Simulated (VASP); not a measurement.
Input of a VASP 6.6.1 run:

The input INCAR:

```
SYSTEM = AlN
PREC     = Accurate       ! precision mode
ENCUT    = 520            ! plane-wave cutoff, eV
EDIFF    = 1E-6           ! SCF threshold, eV
ISMEAR   = 0              ! smearing method
SIGMA    = 0.02           ! smearing width, eV
LREAL    = .False.        ! projectors in reciprocal space
LASPH    = .True.         ! aspherical terms in the spheres
NELM     = 120            ! most SCF steps
ALGO     = Normal         ! electronic algorithm
ISIF     = 2              ! what is computed and relaxed
LWAVE    = .False.        ! write WAVECAR
LCHARG   = .True.         ! write CHGCAR
LDIPOL   = .True.       
IDIPOL   = 3            
DIPOL    = 0.5 0.5 0.500
GGA      = PE             ! functional
LELF     = .True.         ! ELF
LVHAR    = .True.       
LVACPOTAV= .True.       
NBANDS   = 11             ! bands
GGA_COMPAT= .False.      
NELMDL   = -8
```

File KPOINTS:

```
regular mesh
0
Gamma
  9 9 1
  0 0 0
```

POSCAR

```
AlN
1.0
    2.9310000000      0.0000000000      0.0000000000
   -1.4655000000      2.5383204585      0.0000000000
    0.0000000000      0.0000000000     28.0000000000
Al N
1 1
Direct
    0.3333333333      0.6666666667      0.5178571429
    0.6666666667      0.3333333333      0.4821428571
```

Potentials or basis: VASP PAW PBE potentials, release 64 (Al, N).

The run is started by

```console
$ cat potpaw_PBE.64/Al/POTCAR potpaw_PBE.64/N/POTCAR > POTCAR
$ mpirun -np 1 vasp_std > vasp.out
```

Question: Estimate the largest force.

Answer: 5.036 eV/Å.

Question: What does it give for the band gap on the k mesh?

Answer: Zero (bands 4 and 5 overlap by 0.29 eV).

Forces on the atoms (eV/Å):
```
Al   0.000  0.000 -5.036
N    0.000  0.000  5.036
```

Timing: the PBE single point behind this (2 atoms in its input) took 94 s (wall time) on one MPI rank of Intel Xeon (Emerald Rapids). The host was shared with other jobs, which can slow a run.
